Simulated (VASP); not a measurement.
# At (Im-3m) in VASP: single point with r2SCAN

Aim: the single point of At with r2SCAN.

All numbers are computed with VASP 6.6.1; they aren't measurements. Logs are shortened: lines on timing, memory, paths and dates and some standing lists are left out, and cuts for length are marked.

### Step 1. The cell of the first run

The structure is cubic, space group Im-3m (No. 229). Conventional cell: a = 4.308 Å, b = 4.308 Å, c = 4.308 Å, α = 90.00°, β = 90.00°, γ = 90.00°. Within 4.9 Å of At (site symmetry m-3m) lie 14 At at 3.73 to 4.31 Å.

### Step 2. Single point, r2SCAN

POSCAR reads:

```
At
1.0
   -2.1539573615      2.1539573615      2.1539573615
    2.1539573615     -2.1539573615      2.1539573615
    2.1539573615      2.1539573615     -2.1539573615
At
1
Direct
    0.0000000000      0.0000000000      0.0000000000
```

INCAR.step1 reads:

```
SYSTEM = At
ALGO = Normal ; EDIFF = 1E-4
ENCUT = 520 ; GGA = PE
ISMEAR = 0 ; LASPH = .TRUE.
LCHARG = .FALSE. ; LREAL = .FALSE.
LWAVE = .TRUE. ; NBANDS = 10
NELM = 100 ; PREC = Accurate
SIGMA = 0.025
```

INCAR.step2 reads:

```
SYSTEM = At
ALGO = Normal ; EDIFF = 1E-6
ENCUT = 520 ; ISIF = 2
ISMEAR = 0 ; ISTART = 1
LASPH = .TRUE. ; LCHARG = .FALSE.
LMIXTAU = .TRUE. ; LREAL = .FALSE.
LWAVE = .FALSE. ; METAGGA = R2SCAN
NBANDS = 10 ; NELM = 100
PREC = Accurate ; SIGMA = 0.025
```

KPOINTS reads:

```
k-points
0
G
  14 14 14
  0 0 0
```

Potentials or basis: VASP PAW PBE potentials, release 64 (At).

Launch:

```bash
cat potpaw_PBE.64/At/POTCAR > POTCAR
cp INCAR.step1 INCAR
mpirun -np 1 vasp_std > vasp.out
cp INCAR.step2 INCAR
mpirun -np 1 vasp_std > vasp.out
```

OUTCAR:

```text
SYSTEM = At
   EDIFF = 1E-6
   ENCUT = 520
   ISIF = 2
   ISMEAR = 0
   ISTART = 1
   LASPH = .TRUE.
   LREAL = .FALSE.
   METAGGA = R2SCAN
   NELM = 100
   PREC = Accurate

 ion  position               nearest neighbor table
   1  0.000  0.000  0.000-

  LATTYP: Found a body centered cubic cell.
 ALAT       =     4.3079147230

  Lattice vectors:

 A1 = (  -2.1539573615,   2.1539573615,   2.1539573615)
 A2 = (   2.1539573615,  -2.1539573615,   2.1539573615)
 A3 = (   2.1539573615,   2.1539573615,  -2.1539573615)

Analysis of symmetry for initial positions (statically):
=====================================================================
 Subroutine PRICEL returns:
 Original cell was already a primitive cell.

 Routine SETGRP: Setting up the symmetry group for a
 body centered cubic supercell.

 Subroutine GETGRP returns: Found 48 space group operations
 (whereof 48 operations were pure point group operations)
 out of a pool of 48 trial point group operations.

The static configuration has the point symmetry O_h .

Analysis of symmetry for dynamics (positions and initial velocities):
=====================================================================
 Subroutine PRICEL returns:
 Original cell was already a primitive cell.

 Routine SETGRP: Setting up the symmetry group for a
 body centered cubic supercell.

 Subroutine GETGRP returns: Found 48 space group operations
 (whereof 48 operations were pure point group operations)
 out of a pool of 48 trial point group operations.

The dynamic configuration has the point symmetry O_h .

 Subroutine INISYM returns: Found 48 space group operations
 (whereof 48 operations are pure point group operations),
 and found     1 'primitive' translations

----------------------------------------------------------------------------------------

                                     Primitive cell

  volume of cell :      39.9734

  direct lattice vectors                    reciprocal lattice vectors
    -2.153957361  2.153957361  2.153957361     0.000000000  0.232130872  0.232130872
     2.153957361 -2.153957361  2.153957361     0.232130872  0.000000000  0.232130872
     2.153957361  2.153957361 -2.153957361     0.232130872  0.232130872  0.000000000

  length of vectors
     3.730763587  3.730763587  3.730763587     0.328282627  0.328282627  0.328282627

  position of ions in fractional coordinates (direct lattice)
     0.000000000  0.000000000  0.000000000

  ion indices of the primitive-cell ions
[... 73 lines left out ...]
   NELM   =    100;   NELMIN=  2; NELMDL=  0     # of ELM steps
   EDIFF  = 0.1E-05   stopping-criterion for ELM
   LREAL  =      F    real-space projection
   EDIFFG = 0.1E-04   stopping-criterion for IOM
   NSW    =      0    number of steps for IOM
   IBRION =     -1    ionic relax: 0-MD 1-quasi-New 2-CG
   NFREE  =      0    steps in history (QN), initial steepest desc. (CG)
   ISIF   =      2    stress and relaxation
   ISYM   =      2    0-nonsym 1-usesym 2-fastsym
   POTIM  = 0.5000    time-step for ionic-motion
   TEBEG  =    0.0;   TEEND  =   0.0 temperature during run
   PSTRESS=    0.0 pullay stress
   NELECT =       7.0000    total number of electrons
   NUPDOWN=      -1.0000    fix difference up-down
   EMIN   =  10.00;   EMAX   =-10.00  energy-range for DOS
   EFERMI =   0.00;   METHOD = LEGACY
   ISMEAR =     0;   SIGMA  =   0.03  broadening in eV -4-tet -1-fermi 0-gaus
   EFERMI_NEDOS =   21; number of points for ismear=-14 and -15
   IALGO  =     38    algorithm
   IMIX   =      4    mixing-type and parameters
     AMIX     =   0.40;   BMIX     =  1.00
     AMIX_MAG =   1.60;   BMIX_MAG =  1.00
  volume/ion in A,a.u.               =      39.97       269.75
  Fermi-wavevector in a.u.,A,eV,Ry     =   0.915905  1.730809 11.413681  0.838882
  Thomas-Fermi vector in A             =   2.040700
   LORBIT       =      0    0 simple, 1 ext, 2 COOP (PROOUT), +10 PAW based schemes
   METAGGA = R2SCAN    functional components
   LHFCALC =     F    Hartree Fock is set to
   AEXX    =    0.0000 exact exchange contribution
   IVDW    =     0    specifies the selected vdW correction
   LEPSILON=     F    determine dielectric tensor
   LRPA    =     F    only Hartree local field effects (RPA)
 non-spin polarized calculation
 Gauss-broadening in eV      SIGMA  =   0.03
  energy-cutoff  :      520.00
  volume of cell :       39.97
 maximum number of plane-waves:      1100
   NGX = 13   NGY = 13   NGZ = 13

 number of electron       7.0000001 magnetization

 Free energy of the ion-electron system (eV)
  ---------------------------------------------------
  ext. energy  EPLUGINS =         0.00000000
  ---------------------------------------------------
  free energy    TOTEN  =       -59.38369874 eV

  energy without entropy =      -59.38255227  energy(sigma->0) =      -59.38312551

 E-fermi :   4.1736     XC(G=0):  -9.5211

 val. band max:        4.1717079372   @ k =   0.2857   0.2143   0.0000
 cond. band min:       4.1917850478   @ k =  -0.1429   0.1429   0.1429
 fundamental gap:      0.0200771106
 Fermi energy:         4.1735630035

 k-point     1 :       0.0000    0.0000    0.0000
  band No.  band energies     occupation
      1     -11.7017      2.00000
      2       5.0329      0.00000
      3       5.0329      0.00000
      4       5.0329      0.00000
      5       9.8144      0.00000
      6      14.4425      0.00000
      7      14.4425      0.00000
      8      14.4425      0.00000
      9      16.1678      0.00000
     10      16.1678      0.00000
[... 287 lines left out ...]
 k-point    24 :       0.3571    0.2857    0.0000
  band No.  band energies     occupation
      1     -10.4841      2.00000
      2       0.4710      2.00000
      3       1.1547      2.00000
      4       4.0433      2.00000
      5      11.3826      0.00000
      6      13.7968      0.00000
      7      14.6248      0.00000
      8      17.1158      0.00000
      9      18.6902      0.00000
     10      19.3423      0.00000

 [... further k-points ...]
[... 5 lines left out ...]
  --------------------------------------------------------------------------------------
  -------------------------------------------------------------------------------------
  Total       -0.0165075     -0.0165075     -0.0165075     -0.0000000     -0.0000000     -0.0000000
  in kB       -0.6616388     -0.6616388     -0.6616388     -0.0000000     -0.0000000     -0.0000000
  external PRESSURE =      -0.6616388 kB  Pullay stress =       0.0000000 kB

 VOLUME and BASIS-vectors are now :
 -----------------------------------------------------------------------------
  energy-cutoff  :      520.00
  volume of cell :       39.97
      direct lattice vectors                 reciprocal lattice vectors
    -2.153957361  2.153957361  2.153957361     0.000000000  0.232130872  0.232130872
     2.153957361 -2.153957361  2.153957361     0.232130872  0.000000000  0.232130872
     2.153957361  2.153957361 -2.153957361     0.232130872  0.232130872  0.000000000

 POSITION                                       TOTAL-FORCE (eV/Angst)
 -----------------------------------------------------------------------------------
      0.00000      0.00000      0.00000        -0.000000      0.000000     -0.000000
 -----------------------------------------------------------------------------------
    total drift:                               -0.000000      0.000000      0.000000

  FREE ENERGIE OF THE ION-ELECTRON SYSTEM (eV)
  ---------------------------------------------------
  free  energy   TOTEN  =       -59.3836987360 eV

  energy  without entropy=      -59.3825522740  energy(sigma->0) =      -59.38312551
```

OSZICAR.step1:

```text
N       E                     dE             d eps       ncg     rms          rms(c)
DAV:   1     0.191289970132E+02    0.19129E+02   -0.23830E+03  2080   0.488E+02
DAV:   2    -0.441311679684E+00   -0.19570E+02   -0.19240E+02  2662   0.832E+01
DAV:   3    -0.112274066188E+01   -0.68143E+00   -0.67251E+00  2738   0.155E+01
DAV:   4    -0.112922689762E+01   -0.64862E-02   -0.64804E-02  2658   0.178E+00
DAV:   5    -0.112933465494E+01   -0.10776E-03   -0.10775E-03  2698   0.208E-01    0.431E+00
DAV:   6    -0.112931904300E+01    0.15612E-04   -0.21351E-03  2562   0.233E-01    0.260E+00
DAV:   7    -0.113001949494E+01   -0.70045E-03   -0.42473E-03  2390   0.336E-01    0.137E-01
DAV:   8    -0.113004348923E+01   -0.23994E-04   -0.17126E-04  2434   0.655E-02
   1 F= -.11300435E+01 E0= -.11293465E+01  d E =-.139396E-02
```

It took 3.1 min on 1 thread of Intel Xeon Platinum 8175M at 2.50GHz (Skylake/Cascade Lake), shared host; peak memory 0.19 GiB.

What came out:

| Item | Value |
| --- | --- |
| Free energy | -59.3837 eV |
| Pressure | -0.1 GPa |
| Band gap on the k mesh | zero (an odd number of electrons rules out a gap without spin polarisation) |

Levels at points of the mesh, in eV from the Fermi level:
| k point | band 1 | band 2 | band 3 | band 4 | band 5 | band 6 | band 7 | band 8 |
| --- | --- | --- | --- | --- | --- | --- | --- | --- |
| (0.00, 0.00, 0.00) | -15.88 | 0.86 | 0.86 | 0.86 | 5.64 | 10.27 | 10.27 | 10.27 |
| (0.50, 0.00, 0.00) | -14.80 | -4.59 | -0.90 | 0.50 | 5.60 | 7.50 | 12.18 | 13.36 |
| (0.50, 0.50, 0.50) | -14.09 | -2.77 | -2.77 | -2.77 | 4.70 | 4.70 | 15.78 | 15.78 |

Caveat: the PAW data sets were made with another functional, which shifts forces and pressure a little; spin-orbit coupling is left out, which moves the levels of the heavy elements.

The gap in the log of VASP goes by the Fermi energy; the results here count the filled bands.